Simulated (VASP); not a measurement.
# Ti2SnS (P6_3/mmc) in VASP: a series of runs, part 2 of 2

VASP 6.6.1. The steps go on from the part before.

## 3. Single point, PBE+D3(BJ)

Contents of INCAR:

```
ALGO     = Normal         # electronic algorithm
EDIFF    = 1E-6           # SCF threshold, eV
ENCUT    = 500            # plane-wave cutoff, eV
GGA      = PE             # functional
GGA_COMPAT= F            
ISIF     = 2              # what is computed and relaxed
ISMEAR   = -1             # smearing method
IVDW     = 12             # dispersion correction
LASPH    = T              # aspherical terms in the spheres
LCHARG   = F              # write CHGCAR
LREAL    = F              # projectors in reciprocal space
LWAVE    = F              # write WAVECAR
NBANDS   = 54             # bands
NELM     = 120            # most SCF steps
PREC     = Accurate       # precision mode
SIGMA    = 0.15           # smearing width, eV
```

Contents of KPOINTS:

```
k-points
0
Gamma
  12 12 4
```

Contents of POSCAR:

```
Ti2SnS
1.0
    3.5059663629      0.0000000000      0.0000000000
   -1.7529831815      3.0362559351      0.0000000000
    0.0000000000      0.0000000000     13.4664854832
Ti Sn S
4 2 2
Direct
    0.6666666667      0.3333333333      0.9067246406
    0.3333333333      0.6666666667      0.0932753594
    0.3333333333      0.6666666667      0.4067246406
    0.6666666667      0.3333333333      0.5932753594
    0.6666666667      0.3333333333      0.2500000000
    0.3333333333      0.6666666667      0.7500000000
    0.0000000000      0.0000000000      0.0000000000
    0.0000000000      0.0000000000      0.5000000000
```

Potentials or basis: VASP PAW PBE potentials, release 64 (Ti_sv, Sn_d, S).

Launch:

```
cat potpaw_PBE.64/Ti_sv/POTCAR potpaw_PBE.64/Sn_d/POTCAR potpaw_PBE.64/S/POTCAR > POTCAR
mpirun -np 1 vasp_std > vasp.out
```

OUTCAR:

```text
EDIFF = 1E-6
   ENCUT = 500
   GGA = PE
   ISIF = 2
   ISMEAR = -1
   IVDW = 12
   LASPH = T
   LREAL = F
   NELM = 120
   PREC = Accurate
 IVDW          = 12

 ion  position               nearest neighbor table
   1  0.667  0.333  0.907-   7 2.38   7 2.38   7 2.38   6 2.92   6 2.92   6 2.92
   2  0.333  0.667  0.093-   7 2.38   7 2.38   7 2.38   5 2.92   5 2.92   5 2.92
   3  0.333  0.667  0.407-   8 2.38   8 2.38   8 2.38   5 2.92   5 2.92   5 2.92
   4  0.667  0.333  0.593-   8 2.38   8 2.38   8 2.38   6 2.92   6 2.92   6 2.92
   5  0.667  0.333  0.250-   2 2.92   3 2.92   2 2.92   3 2.92   2 2.92   3 2.92
   6  0.333  0.667  0.750-   1 2.92   4 2.92   1 2.92   4 2.92   1 2.92   4 2.92
   7  0.000  0.000  0.000-   1 2.38   2 2.38   1 2.38   2 2.38   1 2.38   2 2.38
   8  0.000  0.000  0.500-   3 2.38   4 2.38   4 2.38   3 2.38   4 2.38   3 2.38

  LATTYP: Found a hexagonal cell.
 ALAT       =     3.5059663629
 C/A-ratio  =     3.8410195904

  Lattice vectors:

 A1 = (   3.5059663629,   0.0000000000,   0.0000000000)
 A2 = (  -1.7529831815,   3.0362559351,   0.0000000000)
 A3 = (   0.0000000000,   0.0000000000,  13.4664854832)

Analysis of symmetry for initial positions (statically):
=====================================================================
 Subroutine PRICEL returns:
 Original cell was already a primitive cell.

 Routine SETGRP: Setting up the symmetry group for a
 hexagonal supercell.

 Subroutine GETGRP returns: Found 24 space group operations
 (whereof 12 operations were pure point group operations)
 out of a pool of 24 trial point group operations.

The static configuration has the point symmetry D_3d.
 The point group associated with its full space group is D_6h.

Analysis of symmetry for dynamics (positions and initial velocities):
=====================================================================
 Subroutine PRICEL returns:
 Original cell was already a primitive cell.

 Routine SETGRP: Setting up the symmetry group for a
 hexagonal supercell.

 Subroutine GETGRP returns: Found 24 space group operations
 (whereof 12 operations were pure point group operations)
 out of a pool of 24 trial point group operations.

The dynamic configuration has the point symmetry D_3d.
 The point group associated with its full space group is D_6h.

 Subroutine INISYM returns: Found 24 space group operations
 (whereof 12 operations are pure point group operations),
 and found     1 'primitive' translations

----------------------------------------------------------------------------------------

                                     Primitive cell

  volume of cell :     143.3509

  direct lattice vectors                    reciprocal lattice vectors
     3.505966363  0.000000000  0.000000000     0.285228065  0.164676500  0.000000000
    -1.752983182  3.036255935  0.000000000     0.000000000  0.329353000  0.000000000
     0.000000000  0.000000000 13.466485483     0.000000000  0.000000000  0.074258425

  length of vectors
     3.505966363  3.505966363 13.466485483     0.329353000  0.329353000  0.074258425

  position of ions in fractional coordinates (direct lattice)
     0.666666667  0.333333333  0.906724641
     0.333333333  0.666666667  0.093275359
     0.333333333  0.666666667  0.406724641
     0.666666667  0.333333333  0.593275359
[... 66 lines left out ...]
  0.250000  0.000000  0.250000     12.000000
  0.333333  0.000000  0.250000     12.000000
 [... further k-points ...]
   k-points           NKPTS =     57   k-points in BZ     NKDIM =     57   number of bands    NBANDS=     54
   number of dos      NEDOS =    301   number of ions     NIONS =      8
   total plane-waves  NPLWV =  76832
   dimension x,y,z NGX =    28 NGY =   28 NGZ =   98
   dimension x,y,z NGXF=    56 NGYF=   56 NGZF=  196
   ions per type =               4   2   2
   NGX,Y,Z   is equivalent  to a cutoff of  13.28, 13.28, 12.10 a.u.
   NGXF,Y,Z  is equivalent  to a cutoff of  26.55, 26.55, 24.20 a.u.
 SYSTEM =  unknown system
   PREC   = accura    normal or accurate (medium, high low for compatibility)
   ISTART =      0    job   : 0-new  1-cont  2-samecut
   ICHARG =      2    charge: 1-file 2-atom 10-const
   ISPIN  =      1    spin polarized calculation?
   LNONCOLLINEAR =      F non collinear calculations
   LSORBIT =      F    spin-orbit coupling
   LASPH  =      T    aspherical Exc in radial PAW
   ENCUT  =  500.0 eV  36.75 Ry    6.06 a.u.   6.39  6.39 24.55*2*pi/ulx,y,z
   NELM   =    120;   NELMIN=  2; NELMDL= -5     # of ELM steps
   EDIFF  = 0.1E-05   stopping-criterion for ELM
   LREAL  =      F    real-space projection
   EDIFFG = 0.1E-04   stopping-criterion for IOM
   NSW    =      0    number of steps for IOM
   IBRION =     -1    ionic relax: 0-MD 1-quasi-New 2-CG
   NFREE  =      0    steps in history (QN), initial steepest desc. (CG)
   ISIF   =      2    stress and relaxation
   ISYM   =      2    0-nonsym 1-usesym 2-fastsym
   POTIM  = 0.5000    time-step for ionic-motion
   TEBEG  =    0.0;   TEEND  =   0.0 temperature during run
   PSTRESS=    0.0 pullay stress
   NELECT =      88.0000    total number of electrons
   NUPDOWN=      -1.0000    fix difference up-down
   EMIN   =  10.00;   EMAX   =-10.00  energy-range for DOS
   EFERMI =   0.00;   METHOD = LEGACY
   ISMEAR =    -1;   SIGMA  =   0.15  broadening in eV -4-tet -1-fermi 0-gaus
   EFERMI_NEDOS =   21; number of points for ismear=-14 and -15
   IALGO  =     38    algorithm
   IMIX   =      4    mixing-type and parameters
     AMIX     =   0.40;   BMIX     =  1.00
     AMIX_MAG =   1.60;   BMIX_MAG =  1.00
  volume/ion in A,a.u.               =      17.92       120.92
  Fermi-wavevector in a.u.,A,eV,Ry     =   1.391347  2.629265 26.338807  1.935848
  Thomas-Fermi vector in A             =   2.515195
   LORBIT       =      0    0 simple, 1 ext, 2 COOP (PROOUT), +10 PAW based schemes
   GGA     = PE    functional components
   LHFCALC =     F    Hartree Fock is set to
   AEXX    =    0.0000 exact exchange contribution
   IVDW    =    12    specifies the selected vdW correction
   LEPSILON=     F    determine dielectric tensor
   LRPA    =     F    only Hartree local field effects (RPA)
 non-spin polarized calculation
  energy-cutoff  :      500.00
  volume of cell :      143.35
 maximum number of plane-waves:      3683
 NGX is ok and might be reduce to    28

 number of electron      87.9999984 magnetization

 Free energy of the ion-electron system (eV)
  ---------------------------------------------------
  ext. energy  EPLUGINS =         0.00000000
  ---------------------------------------------------
  free energy    TOTEN  =       -54.49498211 eV

  energy without entropy =      -54.05405594  energy(sigma->0) =      -54.27451903

 E-fermi :   9.4963     XC(G=0): -11.3214

 val. band max:        9.4930347762   @ k =   0.2500   0.1667   0.2500
 cond. band min:       9.5060714486   @ k =   0.0833  -0.0000   0.2500
 fundamental gap:      0.0130366723
 Fermi energy:         9.4963104718

 k-point     1 :       0.0000    0.0000    0.0000
  band No.  band energies     occupation
      1     -47.7403      2.00000
      2     -47.7401      2.00000
      3     -47.7196      2.00000
      4     -47.7194      2.00000
      5     -24.1110      2.00000
      6     -24.1058      2.00000
[... 1357 lines left out ...]
     53      11.1311      0.00004
     54      11.3285      0.00001

 [... further k-points ...]

------------------------ aborting loop because EDIFF is reached ----------------------------------------

 Edisp (eV)   -4.15968

 E8    (eV) :    -1.8874

  FORCE on cell =-STRESS in cart. coord.  units (eV):
  Direction    XX          YY          ZZ          XY          YZ          ZX
  --------------------------------------------------------------------------------------
  -------------------------------------------------------------------------------------
  Total      -4.16435    -4.16435    -4.15743     0.00000     0.00000     0.00000
  in kB     -46.54329   -46.54329   -46.46595     0.00000     0.00000     0.00000
  external pressure =      -46.52 kB  Pullay stress =        0.00 kB

 VOLUME and BASIS-vectors are now :
 -----------------------------------------------------------------------------
  energy-cutoff  :      500.00
  volume of cell :      143.35
      direct lattice vectors                 reciprocal lattice vectors
     3.505966363  0.000000000  0.000000000     0.285228065  0.164676500  0.000000000
    -1.752983182  3.036255935  0.000000000     0.000000000  0.329353000  0.000000000
     0.000000000  0.000000000 13.466485483     0.000000000  0.000000000  0.074258425

 POSITION                                       TOTAL-FORCE (eV/Angst)
 -----------------------------------------------------------------------------------
      1.75298      1.01209     12.21039        -0.000000      0.000000     -0.012473
     -0.00000      2.02417      1.25609         0.000000     -0.000000      0.012473
     -0.00000      2.02417      5.47715        -0.000000     -0.000000     -0.012473
      1.75298      1.01209      7.98933         0.000000      0.000000      0.012473
      1.75298      1.01209      3.36662         0.000000     -0.000000      0.000000
     -0.00000      2.02417     10.09986         0.000000     -0.000000      0.000000
      0.00000      0.00000      0.00000         0.000000     -0.000000      0.000000
      0.00000      0.00000      6.73324         0.000000     -0.000000      0.000000
 -----------------------------------------------------------------------------------
    total drift:                                0.000000     -0.000000      0.000000

  FREE ENERGIE OF THE ION-ELECTRON SYSTEM (eV)
  ---------------------------------------------------
  free  energy   TOTEN  =       -58.6546610907 eV

  energy  without entropy=      -58.2137349183  energy(sigma->0) =      -58.43419800
```

Run time: 12 min. Hardware: 1 thread of Oxide Virtual Turin-like, shared host; peak memory 0.46 GiB.

What came out:

| Item | Value |
| --- | --- |
| Free energy | -58.6547 eV |
| Pressure | -4.7 GPa |
| Largest force | 0.012 eV/Å |
| Band gap on the k mesh | zero (bands 44 and 45 overlap by 0.93 eV) |
| Dispersion energy per atom | -0.520 eV |

Forces on the atoms (eV/Å):
```
Ti   0.000  0.000 -0.012
Ti   0.000  0.000  0.012
Ti   0.000  0.000 -0.012
Ti   0.000  0.000  0.012
Sn   0.000  0.000  0.000
Sn   0.000  0.000  0.000
S    0.000  0.000  0.000
S    0.000  0.000  0.000
```

Levels at points of the mesh, in eV from the Fermi level:
```
           k point  band 40  band 41  band 42  band 43  band 44  band 45  band 46  band 47  band 48  band 49
(0.00, 0.00, 0.00)    -0.53    -0.53    -0.49    -0.49    -0.16    -0.16    -0.07     0.08     0.08     1.19
(0.50, 0.00, 0.00)    -2.11    -1.94    -1.63     0.01     0.59     0.75     1.18     1.20     1.21     1.22
(0.00, 0.00, 0.50)    -0.51    -0.51    -0.51    -0.22    -0.22    -0.05    -0.05    -0.05    -0.05     1.23
(0.50, 0.00, 0.50)    -2.42    -1.72    -1.72     0.19     0.19     1.09     1.09     1.19     1.19     1.32
```

Caveat: three body term missing; the cell stands under tension; spin-orbit coupling is left out, which moves the levels of the heavy elements.
